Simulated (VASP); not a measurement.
A run of VASP 6.6.1 is set up as follows.

Contents of INCAR:

```
PREC = Accurate
ENCUT = 520
EDIFF = 1E-6
ISMEAR = -1
SIGMA = 0.05
LREAL = False
LASPH = True
NELM = 120
ALGO = Normal
ISIF = 2
LWAVE = False
LCHARG = True
GGA = PS
LELF = True
LVHAR = True
NBANDS = 66
GGA_COMPAT = False
```

File KPOINTS:

```
regular mesh
0
Gamma
  3 4 1
```

File POSCAR:

```
GaSiCN
1.0
    0.0000000000      0.0000000000      5.0475700000
    3.0760170000      0.0000000000      0.0000000000
    0.0000000000     10.9791400000      0.0000000000
Si Ga C N
4 4 4 4
Direct
    0.9884010000      0.9841320000      0.1639390000
    0.0057750000      0.5025130000      0.4031880000
    0.5111140000      0.4814670000      0.0778280000
    0.5041700000      0.9982740000      0.3246200000
    0.9991720000      0.0113250000      0.6491290000
    0.0033180000      0.5009600000      0.9085030000
    0.5066250000      0.5037340000      0.5663150000
    0.5138860000      0.9806600000      0.8234290000
    0.3903350000      0.0119840000      0.1641420000
    0.3777080000      0.4750400000      0.4025060000
    0.8746120000      0.4913040000      0.0849650000
    0.8730050000      0.9959950000      0.3288970000
    0.3759870000      0.0004650000      0.6491160000
    0.3627650000      0.4953830000      0.9086750000
    0.8761550000      0.4800570000      0.5656570000
    0.8537200000      0.0260730000      0.8269350000
```

Potentials or basis: VASP PAW PBE potentials, release 64 (Si, Ga_d, C, N).

The run is started by

```sh
$ cat potpaw_PBE.64/Si/POTCAR potpaw_PBE.64/Ga_d/POTCAR potpaw_PBE.64/C/POTCAR potpaw_PBE.64/N/POTCAR > POTCAR
$ mpirun -np 1 vasp_std > vasp.out
```

Predict the largest force.

4.846 eV/Å.

Predict the band gap on the k mesh.

2.69 eV.

Forces on the atoms (eV/Å):
```
Si   0.685 -0.130  1.540
Si  -0.721  0.928  0.063
Si   1.474 -0.195 -1.424
Si  -1.130  0.069 -0.514
Ga  -1.413  1.600  0.443
Ga   0.764  1.026 -1.609
Ga  -0.181  0.221 -1.088
Ga   0.344 -0.712 -4.338
C   -1.581 -1.628 -1.647
C    1.529 -0.965 -0.903
C   -0.388 -0.576  0.106
C    0.242  0.004  0.487
N   -0.056  1.886  0.337
N   -0.417  1.670  2.835
N    1.759 -1.645  1.213
N   -0.911 -1.552  4.500
```

Caveat: the k points lie up to 0.57 Å⁻¹ apart; the PAW data sets were made with another functional, which shifts forces and pressure a little.

The PBEsol single point behind this (16 atoms in its input) took 2.4 min of wall time on one MPI rank of Intel Xeon (Emerald Rapids). The host was shared, so the time is rough.
